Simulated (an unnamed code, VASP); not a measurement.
## AgRh: VASP and the unnamed code over several settings

```
Ag Rh
1.0
     2.77759    0.00000    0.00000
    -1.38879    2.40546    0.00000
     0.00000    0.00000    4.80860
Ag Rh
1 1
Direct
  0.00000 0.00000 0.50000
  0.66667 0.33333 0.00000
```

Single points on this cell with VASP 6.6.1 and the unnamed code. Each row is one pair of runs. Alike in all rows: spin: off; k mesh: 6 × 6 × 3; smearing: fermi-dirac, width 0.05 eV; VASP's potentials, cutoff: VASP PAW PBE potentials, release 64 (Ag, Rh_pv), 520 eV.

```tsv
level	unnamed code's potentials, cutoff	gap on the k mesh at the Fermi level (eV), VASP	gap on the k mesh at the Fermi level (eV), the unnamed code	pressure (GPa), VASP	pressure (GPa), the unnamed code
r2SCANh	unnamed-code PAW, 500 eV	none	none	-7.1	-7.5
r2SCAN50	unnamed-code PAW, 500 eV	none	none	-11.2	-11.3
HF	unnamed-code PAW, 420 eV	none	none	3.5	3.6
```

Pressure (GPa): the two programs differ by at most 0.41.

VASP's potentials hold 26 valence electrons a cell and the unnamed code's 36, so a difference there can come from the potentials and not from the codes.

A gap of «none» marks a metal or a gap that the smearing closes.

The k mesh is coarse, so the values compare programs but aren't converged.

The hosts were shared, and the unnamed code was a development build.
